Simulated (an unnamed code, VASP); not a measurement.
**BeB2 in VASP and in the unnamed code**

```
Be B
1.0
     3.03324    0.00000    0.00000
    -1.51662    2.62686    0.00000
     0.00000    0.00000   15.00000
Be B
1 2
Direct
  0.00000 0.00000 0.51914
  0.33333 0.66667 0.48086
  0.66667 0.33333 0.48086
```

Change from the starting cell: species swapped into a sheet of the MB2-top type.

Alike in both runs: task single point; functional PBE; k mesh 6 × 6 × 1; occupations gaussian, width 0.1 eV; no spin polarisation.

|  | VASP | unnamed code |
| --- | --- | --- |
| version | VASP 6.6.1 | unnamed code |
| potentials or method | VASP PAW PBE potentials, release 64 (Be, B), cutoff 520 eV | scalar-relativistic, plane waves, PAW |
| valence electrons in the cell | 8 | 8 |

VASP gave:

| Property | Result |
| --- | --- |
| gap on the k mesh at the Fermi level (eV) | none |
| rms of the force components (eV/Å) | 0.021 |

Problem. Estimate the unnamed code's values.

Solution. gap on the k mesh at the Fermi level (eV): none; rms of the force components (eV/Å): 0.023.

Atom by atom the forces differ by 0.002 eV/Å (rms over components). A gap of «none» marks a metal or a gap that the smearing closes. The unnamed code's warnings: slab cell height set.

The k mesh is coarse, so the values compare programs but aren't converged.

Time and hardware:

|  | VASP | unnamed code |
| --- | --- | --- |
| wall time | not given | 1.5 s |
| run on | 1 core | 1 thread |
| processor | Intel Xeon 6975P-C (Granite Rapids) | Arm Neoverse V2 |
| launch command | `mpirun -np 1 vasp_std > vasp.out` | `dft run input.yaml --threads 1 --pin off --max-ram 2048MiB --backend cpu --events-out ev --progress --plain --runs-dir out` |

Each time is that of a single run on a shared host, so it is rough. A run may also have computed things that aren't shown. The unnamed code was a development build.
